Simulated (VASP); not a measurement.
# Al2Ni (Fd-3m) in VASP: single point with PBE

Aim: the single point of Al2Ni with PBE.

Everything below comes from runs of VASP 6.6.1. Logs are shortened: lines on timing, memory, paths and dates and some standing lists are left out, and cuts for length are marked.

## (1) The cell of the first run

Symmetry: Fd-3m, No. 227, cubic system. Conventional cell: a = 6.897 Å, b = 6.897 Å, c = 6.897 Å, α = 90.00°, β = 90.00°, γ = 90.00°. Al (site symmetry -3m) has 6 Al at 2.44 Å and 6 Ni at 2.86 Å within 3.2 Å. Within 3.8 Å of Ni (site symmetry -43m) lie 12 Al at 2.86 Å and 4 Ni at 2.99 Å.

The cell was generated, and may not be a known phase.

## (2) Single point, PBE, collinear spin, ferromagnetic start

File INCAR:

```
SYSTEM = Al2Ni
PREC     = Accurate       ! precision mode
ENCUT    = 600            ! plane-wave cutoff, eV
EDIFF    = 1E-6           ! SCF threshold, eV
ISMEAR   = 0              ! smearing method
SIGMA    = 0.1            ! smearing width, eV
LREAL    = .False.        ! projectors in reciprocal space
LASPH    = .True.         ! aspherical terms in the spheres
NELM     = 200            ! most SCF steps
ALGO     = Normal         ! electronic algorithm
ISIF     = 2              ! what is computed and relaxed
LWAVE    = .False.        ! write WAVECAR
LCHARG   = .True.         ! write CHGCAR
ISPIN    = 2              ! spin polarisation
MAGMOM   = 0 0 0 0 2 2    ! initial moments
LORBIT   = 11             ! projections on sites
LMAXMIX  = 4              ! l up to which the mixer works
GGA      = PE             ! functional
LELF     = .True.         ! ELF
LVHAR    = .True.       
NBANDS   = 29             ! bands
GGA_COMPAT= .False.
```

File KPOINTS:

```
regular mesh
0
Gamma
  4 4 4
  0 0 0
```

File POSCAR:

```
Al2Ni
1.0
    0.0000000000      3.4486476000      3.4486476000
    3.4486476000      0.0000000000      3.4486476000
    3.4486476000      3.4486476000      0.0000000000
Al Ni
4 2
Direct
    0.6250000000      0.6250000000      0.6250000000
    0.6250000000      0.6250000000      0.1250000000
    0.6250000000      0.1250000000      0.6250000000
    0.1250000000      0.6250000000      0.6250000000
    0.2500000000      0.2500000000      0.2500000000
    0.0000000000      0.0000000000      0.0000000000
```

Potentials or basis: VASP PAW PBE potentials, release 64 (Al, Ni).

On the command line:

```console
cat potpaw_PBE.64/Al/POTCAR potpaw_PBE.64/Ni/POTCAR > POTCAR
mpirun -np 1 vasp_std > vasp.out
```

OUTCAR:

```text
SYSTEM = Al2Ni
   PREC = Accurate
   ENCUT = 600
   EDIFF = 1E-6
   ISMEAR = 0
   LREAL = .False.
   LASPH = .True.
   NELM = 200
   ISIF = 2
   ISPIN = 2
   LORBIT = 11
   GGA = PE

 ion  position               nearest neighbor table
   1  0.625  0.625  0.625-   2 2.44   3 2.44   4 2.44   2 2.44   3 2.44   4 2.44   5 2.86   6 2.86
                             5 2.86   6 2.86   5 2.86   6 2.86
   2  0.625  0.625  0.125-   1 2.44   1 2.44   3 2.44   4 2.44   3 2.44   4 2.44   6 2.86   5 2.86
                             5 2.86   6 2.86   5 2.86   6 2.86
   3  0.625  0.125  0.625-   1 2.44   2 2.44   1 2.44   2 2.44   4 2.44   4 2.44   6 2.86   5 2.86
                             5 2.86   6 2.86   5 2.86   6 2.86
   4  0.125  0.625  0.625-   1 2.44   2 2.44   3 2.44   1 2.44   2 2.44   3 2.44   6 2.86   5 2.86
                             6 2.86   5 2.86   6 2.86   5 2.86
   5  0.250  0.250  0.250-   2 2.86   3 2.86   4 2.86   1 2.86   1 2.86   1 2.86   3 2.86   2 2.86
                             4 2.86   4 2.86   2 2.86   3 2.86   6 2.99   6 2.99   6 2.99   6 2.99
   6  0.000  0.000  0.000-   2 2.86   3 2.86   4 2.86   1 2.86   1 2.86   1 2.86   3 2.86   3 2.86
                             4 2.86   2 2.86   2 2.86   4 2.86   5 2.99   5 2.99   5 2.99   5 2.99

  LATTYP: Found a face centered cubic cell.
 ALAT       =     6.8972952000

  Lattice vectors:

 A1 = (   0.0000000000,   3.4486476000,   3.4486476000)
 A2 = (   3.4486476000,   0.0000000000,   3.4486476000)
 A3 = (   3.4486476000,   3.4486476000,   0.0000000000)

Analysis of symmetry for initial positions (statically):
=====================================================================
 Subroutine PRICEL returns:
 Original cell was already a primitive cell.

 Routine SETGRP: Setting up the symmetry group for a
 face centered cubic supercell.

 Subroutine GETGRP returns: Found 48 space group operations
 (whereof 24 operations were pure point group operations)
 out of a pool of 48 trial point group operations.

The static configuration has the point symmetry T_d .
 The point group associated with its full space group is O_h .

Analysis of symmetry for dynamics (positions and initial velocities):
=====================================================================
 Subroutine PRICEL returns:
 Original cell was already a primitive cell.

 Routine SETGRP: Setting up the symmetry group for a
 face centered cubic supercell.

 Subroutine GETGRP returns: Found 48 space group operations
 (whereof 24 operations were pure point group operations)
 out of a pool of 48 trial point group operations.

The dynamic configuration has the point symmetry T_d .
 The point group associated with its full space group is O_h .

Analysis of structural, dynamic, and magnetic symmetry:
=====================================================================
 Subroutine PRICEL returns:
 Original cell was already a primitive cell.

 Routine SETGRP: Setting up the symmetry group for a
 face centered cubic supercell.

 Subroutine GETGRP returns: Found 48 space group operations
 (whereof 24 operations were pure point group operations)
 out of a pool of 48 trial point group operations.

The overall configuration has the point symmetry T_d .
 The point group associated with its full space group is O_h .

 Subroutine INISYM returns: Found 48 space group operations
 (whereof 24 operations are pure point group operations),
 and found     1 'primitive' translations

----------------------------------------------------------------------------------------

                                     Primitive cell

  volume of cell :      82.0307

  direct lattice vectors                    reciprocal lattice vectors
     0.000000000  3.448647600  3.448647600    -0.144984370  0.144984370  0.144984370
     3.448647600  0.000000000  3.448647600     0.144984370 -0.144984370  0.144984370
     3.448647600  3.448647600  0.000000000     0.144984370  0.144984370 -0.144984370

  length of vectors
     4.877124208  4.877124208  4.877124208     0.251120295  0.251120295  0.251120295

  position of ions in fractional coordinates (direct lattice)
     0.625000000  0.625000000  0.625000000
     0.625000000  0.625000000  0.125000000
[... 50 lines left out ...]
   k-points           NKPTS =      8   k-points in BZ     NKDIM =      8   number of bands    NBANDS=     29
   number of dos      NEDOS =    301   number of ions     NIONS =      6
   total plane-waves  NPLWV =  64000
   dimension x,y,z NGX =    40 NGY =   40 NGZ =   40
   dimension x,y,z NGXF=    80 NGYF=   80 NGZF=   80
   ions per type =               4   2
   NGX,Y,Z   is equivalent  to a cutoff of  13.63, 13.63, 13.63 a.u.
   NGXF,Y,Z  is equivalent  to a cutoff of  27.27, 27.27, 27.27 a.u.
 SYSTEM =  Al2Ni
   PREC   = accura    normal or accurate (medium, high low for compatibility)
   ISTART =      0    job   : 0-new  1-cont  2-samecut
   ICHARG =      2    charge: 1-file 2-atom 10-const
   ISPIN  =      2    spin polarized calculation?
   LNONCOLLINEAR =      F non collinear calculations
   LSORBIT =      F    spin-orbit coupling
   LASPH  =      T    aspherical Exc in radial PAW
   ENCUT  =  600.0 eV  44.10 Ry    6.64 a.u.   9.74  9.74  9.74*2*pi/ulx,y,z
   NELM   =    200;   NELMIN=  2; NELMDL= -5     # of ELM steps
   EDIFF  = 0.1E-05   stopping-criterion for ELM
   LREAL  =      F    real-space projection
   EDIFFG = 0.1E-04   stopping-criterion for IOM
   NSW    =      0    number of steps for IOM
   IBRION =     -1    ionic relax: 0-MD 1-quasi-New 2-CG
   NFREE  =      0    steps in history (QN), initial steepest desc. (CG)
   ISIF   =      2    stress and relaxation
   ISYM   =      2    0-nonsym 1-usesym 2-fastsym
   POTIM  = 0.5000    time-step for ionic-motion
   TEBEG  =    0.0;   TEEND  =   0.0 temperature during run
   PSTRESS=    0.0 pullay stress
   NELECT =      32.0000    total number of electrons
   NUPDOWN=      -1.0000    fix difference up-down
   EMIN   =  10.00;   EMAX   =-10.00  energy-range for DOS
   EFERMI =   0.00;   METHOD = LEGACY
   ISMEAR =     0;   SIGMA  =   0.10  broadening in eV -4-tet -1-fermi 0-gaus
   EFERMI_NEDOS =   21; number of points for ismear=-14 and -15
   IALGO  =     38    algorithm
   IMIX   =      4    mixing-type and parameters
     AMIX     =   0.40;   BMIX     =  1.00
     AMIX_MAG =   1.60;   BMIX_MAG =  1.00
  volume/ion in A,a.u.               =      13.67        92.26
  Fermi-wavevector in a.u.,A,eV,Ry     =   1.196188  2.260467 19.468101  1.430865
  Thomas-Fermi vector in A             =   2.332134
   LORBIT       =     11    0 simple, 1 ext, 2 COOP (PROOUT), +10 PAW based schemes
   GGA     = PE    functional components
   LHFCALC =     F    Hartree Fock is set to
   AEXX    =    0.0000 exact exchange contribution
   IVDW    =     0    specifies the selected vdW correction
   LEPSILON=     F    determine dielectric tensor
   LRPA    =     F    only Hartree local field effects (RPA)
 spin polarized calculation
 Gauss-broadening in eV      SIGMA  =   0.10
  energy-cutoff  :      600.00
  volume of cell :       82.03
 maximum number of plane-waves:      2764
 NGX is ok and might be reduce to    40

 number of electron      31.9999984 magnetization       0.0653854

 number of electron      31.9999984 magnetization      -0.0002914

 Free energy of the ion-electron system (eV)
  ---------------------------------------------------
  ext. energy  EPLUGINS =         0.00000000
  ---------------------------------------------------
  free energy    TOTEN  =       -24.70501319 eV

  energy without entropy =      -24.68472400  energy(sigma->0) =      -24.69486859

 E-fermi :   9.0434     XC(G=0): -11.2193

 val. band max:        9.0385504347   @ k =  -0.2500   0.2500   0.0000
 cond. band min:       9.1684921931   @ k =   0.2500   0.0000   0.0000
 fundamental gap:      0.1299417584
 Fermi energy:         9.0434023345

 spin component 1

 k-point     1 :       0.0000    0.0000    0.0000
  band No.  band energies     occupation
      1      -2.5556      1.00000
      2       3.9727      1.00000
      3       5.4599      1.00000
      4       5.4599      1.00000
      5       5.4599      1.00000
      6       5.9535      1.00000
[... 237 lines left out ...]
     27      18.5125      0.00000
     28      18.5125      0.00000
 Fermi energy:         9.0434023345

 spin component 2

 k-point     1 :       0.0000    0.0000    0.0000
  band No.  band energies     occupation
      1      -2.5556      1.00000
      2       3.9726      1.00000
      3       5.4599      1.00000
      4       5.4599      1.00000
      5       5.4599      1.00000
      6       5.9535      1.00000
[... 237 lines left out ...]
     27      18.5125      0.00000
     28      18.5125      0.00000
 [bands above 28 left out]

------------------------ aborting loop because EDIFF is reached ----------------------------------------

  FORCE on cell =-STRESS in cart. coord.  units (eV):
  Direction    XX          YY          ZZ          XY          YZ          ZX
  --------------------------------------------------------------------------------------
  -------------------------------------------------------------------------------------
  Total        3.7535348      3.7535348      3.7535348     -0.0000000     -0.0000000      0.0000000
  in kB       73.3119182     73.3119182     73.3119182     -0.0000000     -0.0000000      0.0000000
  external PRESSURE =      73.3119182 kB  Pullay stress =       0.0000000 kB

 VOLUME and BASIS-vectors are now :
 -----------------------------------------------------------------------------
  energy-cutoff  :      600.00
  volume of cell :       82.03
      direct lattice vectors                 reciprocal lattice vectors
     0.000000000  3.448647600  3.448647600    -0.144984370  0.144984370  0.144984370
     3.448647600  0.000000000  3.448647600     0.144984370 -0.144984370  0.144984370
     3.448647600  3.448647600  0.000000000     0.144984370  0.144984370 -0.144984370

 POSITION                                       TOTAL-FORCE (eV/Angst)
 -----------------------------------------------------------------------------------
      4.31081      4.31081      4.31081         0.000000      0.000000      0.000000
      2.58649      2.58649      4.31081         0.000000      0.000000      0.000000
      2.58649      4.31081      2.58649         0.000000      0.000000      0.000000
      4.31081      2.58649      2.58649         0.000000      0.000000      0.000000
      1.72432      1.72432      1.72432        -0.000000     -0.000000     -0.000000
      0.00000      0.00000      0.00000         0.000000      0.000000      0.000000
 -----------------------------------------------------------------------------------
    total drift:                               -0.000000     -0.000000      0.000000

  FREE ENERGIE OF THE ION-ELECTRON SYSTEM (eV)
  ---------------------------------------------------
  free  energy   TOTEN  =       -24.7050131869 eV

  energy  without entropy=      -24.6847239953  energy(sigma->0) =      -24.69486859

 total charge

# of ion       s       p       d       tot
------------------------------------------
    1        0.414   0.458   0.000   0.872
    2        0.414   0.458   0.000   0.872
    3        0.414   0.458   0.000   0.872
    4        0.414   0.458   0.000   0.872
    5        0.360   0.341   8.362   9.063
    6        0.360   0.341   8.362   9.063
--------------------------------------------------
tot          2.377   2.513  16.724  21.614

 magnetization (x)

# of ion       s       p       d       tot
------------------------------------------
    1       -0.000   0.000   0.000  -0.000
    2       -0.000   0.000   0.000  -0.000
    3       -0.000   0.000   0.000  -0.000
    4       -0.000   0.000   0.000  -0.000
    5       -0.000  -0.000  -0.000  -0.000
    6       -0.000  -0.000  -0.000  -0.000
--------------------------------------------------
tot         -0.000  -0.000  -0.000  -0.000
```

Wall time 85 s (1 thread of Intel Xeon (Emerald Rapids), shared host); peak memory 0.29 GiB.

What came out:

- Free energy: -24.7050 eV
- Pressure: 7.3 GPa
- Band gap on the k mesh: zero (filled and empty bands overlap)
- Net moment: 0.00 μB per cell
- Valence electrons inside the program's atomic spheres: Al 0.87; Ni 9.06

Caveat: the k points lie up to 0.39 Å⁻¹ apart; the moments typed at the start vanished in this run.

The gap in the log of VASP goes by the Fermi energy; the results here count the filled bands.